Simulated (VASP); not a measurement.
Write the native input for VASP 6.6.1 that does the following.

* Task: single point
* Functional: PBE
* Potentials or basis: VASP PAW PBE potentials, release 64 (S, Zr_sv)
* Cutoff: 400 eV
* k mesh: 12 × 12 × 1
* Occupations: gaussian, width 0.04 eV
* Spin: no spin polarisation
* Dipole correction: yes
* Further INCAR settings: ALGO = Normal; EDIFF = 1e-06; NBANDS = 19; NELMDL = -8

The structure of ZrS2 (r.ap) lies in POSCAR:

```
ZrS2
1.0
    3.6188152177      0.0000000000      0.0000000000
   -1.8094076088      3.1339859101      0.0000000000
    0.0000000000      0.0000000000     22.5000000000
S Zr
2 1
Direct
    0.3333333333      0.6666666667      0.3353558198
    0.6666666667      0.3333333333      0.4660984062
    0.0000000000      0.0000000000      0.4005680329
```

These files were run (other wordings do the same):

INCAR

```
SYSTEM = ZrS2
  PREC = Accurate
  ENCUT = 400
  EDIFF = 1E-6
  ISMEAR = 0
  SIGMA = 0.04
  LREAL = .FALSE.
  LASPH = .TRUE.
  NELM = 120
  ALGO = Normal
  ISIF = 2
  LWAVE = .FALSE.
  LCHARG = .TRUE.
  LDIPOL = .TRUE.
  IDIPOL = 3
  DIPOL = 0.5 0.5 0.401
  GGA = PE
  LELF = .TRUE.
  LVHAR = .TRUE.
  LVACPOTAV = .TRUE.
  NBANDS = 19
  GGA_COMPAT = .FALSE.
  NELMDL = -8
```

KPOINTS

```
Automatic mesh
0
G
  12 12 1
  0 0 0
```

Potentials or basis: VASP PAW PBE potentials, release 64 (S, Zr_sv).

Command:

```sh
$ cat potpaw_PBE.64/S/POTCAR potpaw_PBE.64/Zr_sv/POTCAR > POTCAR
$ mpirun -np 1 vasp_std > vasp.out
```

Results of the run:

```
Largest force          : 0.135 eV/Å
Band gap on the k mesh : 1.01 eV, indirect (least direct gap 1.68 eV)
```

Wall time 90 s on 1 thread of Intel Xeon 6975P-C, with other jobs on the host, peak memory 0.3 GiB.
